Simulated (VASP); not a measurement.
A run of VASP 6.6.1 is set up as follows.

The input INCAR:

```
SYSTEM = Si10NO24
  PREC = Accurate
  ENCUT = 520
  EDIFF = 1E-6
  ISMEAR = 0
  SIGMA = 0.01
  LREAL = Auto
  LASPH = .True.
  NELM = 200
  ALGO = Normal
  ISIF = 2
  LWAVE = .False.
  LCHARG = .False.
  ISPIN = 2
  MAGMOM = 0 0 0 0 0 0 0 0 0 0 -0.04 0.02 0 0.02 0 0 0.36 0.39 0 0.01 -0.01 -0.02 -0.01 0 -0.03 0 0.67 -0.01 0 0 0.02 -0.6 0 0.04 0.04
  LORBIT = 11
  NUPDOWN = 1.0
  GGA = PE
  NBANDS = 122
  GGA_COMPAT = .False.
```

File KPOINTS:

```
Automatic mesh
0
Gamma
  1 1 1
  0.25 0.25 0.25
```

File POSCAR:

```
Si10NO24
1.0
   -2.5104095100      4.3481568300      5.5092742100
    5.0208190300      0.0000000000      5.5092742100
    5.0208190300      8.6963136500      0.0000000000
Si N O
10 1 24
Direct
    0.4049040000      0.9284293300      0.0357853300
    0.0000000000      0.0000000000      0.2617626700
    0.5000000000      0.5000000000      0.0117626700
    0.0950960000      0.5715706700      0.4524520000
    0.5950960000      0.0715706700      0.2024520000
    0.4049040000      0.9284293300      0.5357853300
    0.9049040000      0.4284293300      0.7857853300
    0.0000000000      0.0000000000      0.7617626700
    0.0950960000      0.5715706700      0.9524520000
    0.5950960000      0.0715706700      0.7024520000
    0.9049040000      0.4284293300      0.2857853300
    0.0622038000      0.4766467000      0.3409667000
    0.5622038000      0.9766467000      0.0909667000
    0.0640233200      0.8081605100      0.3886982900
    0.5640233200      0.3081605100      0.1386982900
    0.1820486300      0.0234685400      0.1161971300
    0.6820486300      0.5234685400      0.3661971300
    0.3179513700      0.4765314600      0.4689557200
    0.8179513700      0.9765314600      0.2189557200
    0.4359766800      0.6918394900      0.0747902100
    0.9359766800      0.1918394900      0.3247902100
    0.4377962000      0.0233533000      0.3603919500
    0.9377962000      0.5233533000      0.1103919500
    0.0622038000      0.4766467000      0.8409667000
    0.5622038000      0.9766467000      0.5909667000
    0.0640233200      0.8081605100      0.8886982900
    0.5640233200      0.3081605100      0.6386982900
    0.1820486300      0.0234685400      0.6161971300
    0.6820486300      0.5234685400      0.8661971300
    0.3179513700      0.4765314600      0.9689557200
    0.8179513700      0.9765314600      0.7189557200
    0.4359766800      0.6918394900      0.5747902100
    0.9359766800      0.1918394900      0.8247902100
    0.4377962000      0.0233533000      0.8603919500
    0.9377962000      0.5233533000      0.6103919500
```

Potentials or basis: VASP PAW PBE potentials, release 64 (Si, N, O).

Run with:

```console
$ cat potpaw_PBE.64/Si/POTCAR potpaw_PBE.64/N/POTCAR potpaw_PBE.64/O/POTCAR > POTCAR
$ mpirun -np 1 vasp_std > vasp.out
```

Problem. Estimate the pressure.

Solution. -1.7 GPa.

Problem. What does it give for the largest force?

Solution. 5.225 eV/Å.

Forces on the atoms (eV/Å):
```
Si   0.073  0.361 -0.038
Si  -1.392 -0.938 -0.066
Si  -0.060  0.184 -0.089
Si   1.648  1.073 -0.156
Si   0.221  0.007 -0.125
Si   0.356 -0.532  0.529
Si  -0.082 -0.273 -0.146
Si   0.056 -0.303  0.180
Si  -1.335  0.150  1.306
Si  -0.492  0.203 -0.260
N    2.504 -0.758 -0.880
O   -2.674 -2.801 -2.021
O   -0.032 -0.104 -0.013
O    0.448 -0.411  0.413
O   -0.067 -0.113  0.011
O    0.057  0.000 -0.038
O   -4.684  1.166  2.001
O   -0.434 -0.222  0.083
O   -0.007  0.195  0.191
O    0.047 -0.135  0.085
O    3.363  0.442  2.009
O    0.054 -0.131  0.077
O    1.921  2.050 -2.489
O    0.379  0.282 -0.074
O   -0.290  0.056 -0.133
O    0.024  0.195 -0.274
O    0.611 -0.289  0.430
O    0.373 -0.074 -0.090
O    0.010  0.034  0.053
O    0.089 -0.075 -0.066
O   -0.270  0.248 -0.059
O   -0.489  0.379 -0.353
O   -0.026  0.066 -0.013
O    0.029 -0.101 -0.008
O    0.072  0.171  0.023
```

Caveat: the k points lie up to 0.92 Å⁻¹ apart, too coarse for converged energies, forces and pressures; the total moment is fixed, so each spin has its own Fermi level and the state may be an excited one.

The PBE single point behind this (35 atoms in its input) took 18 min on one MPI rank of virtual AMD Turin. The host was shared, so the time is rough.
